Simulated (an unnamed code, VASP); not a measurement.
## Fe in VASP and in the unnamed code

File INCAR:

```
  ALGO = Normal
  DIPOL = 0.5 0.5 0.500
  EDIFF = 1E-6
  ENCUT = 520
  GGA = PE
  IDIPOL = 3
  ISIF = 2
  ISMEAR = -1
  ISPIN = 2
  LASPH = T
  LCHARG = F
  LDIPOL = T
  LMAXMIX = 4
  LORBIT = 11
  LREAL = F
  LWAVE = F
  MAGMOM = 2.5
  NBANDS = 14
  NELM = 150
  PREC = Accurate
  SIGMA = 0.1
```

KPOINTS

```
k-points
0
Gamma
  17 17 1
```

POSCAR

```
Fe
1.0
    2.4520239144      0.0000000000      0.0000000000
   -0.8173413048      2.3117903167      0.0000000000
    0.0000000000      0.0000000000     16.0000000000
Fe
1
Direct
    0.0000000000      0.0000000000      0.5000000000
```

Input for the unnamed code:

```yaml
crystal:
  lattice:
    - [2.4520239144, 0.0, 0.0]
    - [-0.8173413048, 2.3117903167, 0.0]
    - [0.0, 0.0, 16.0]
  atoms:
    - { symbol: Fe, position: [0.0, 0.0, 0.5], spin: 2.5 }
  periodic: [true, true, false]
magnetization:
  spin_polarized: true
kpoints:
  mp_grid: { grid: [17, 17, 1] }
scf:
  occupations: { method: fermi_dirac, width: 0.1 }
hamiltonian:
  xc: pbe
  pseudopotentials: { kind: paw }
output:
  forces: true
  stress: true
  eigenvalues: true
```

Alike in both runs: task single point; functional PBE; k mesh 17 × 17 × 1; occupations fermi-dirac, width 0.1 eV; collinear spin.

|  | VASP | unnamed code |
| --- | --- | --- |
| version | VASP 6.6.1 | unnamed code |
| potentials or method | VASP PAW PBE potentials, release 64 (Fe) | PAW with the unnamed code's default frozen-core files, scalar-relativistic |
| plane-wave cutoff (eV) | 520 | 420 |
| valence electrons in the cell | 8 | 16 |

|  | VASP | unnamed code | unnamed code less VASP |
| --- | --- | --- | --- |
| net moment per atom (μB) | 2.91 | 2.91 | 0.000 |
| size of the moment on the site where the two differ most (μB) | 2.85 | 2.82 | -0.026 |

Site moments also hang on the region over which each program counts them. VASP's potentials hold 8 valence electrons a cell and the unnamed code's 16, so a difference there can come from the potentials and not from the codes. The unnamed code's warnings: slab cell height set.

Cost of the runs:

- unnamed code: 5.6 s of wall time on 2 threads of an AMD EPYC 9R45 (Zen 5), started by `dft run input.yaml --threads 2 --pin off --max-ram 6144MiB --backend cpu --events-out ev --progress --plain --runs-dir out`.

Each time is that of a single run on a shared host, so it is rough. A time includes anything else that the run computed. The unnamed code was a development build. These times show the scale of the cost.
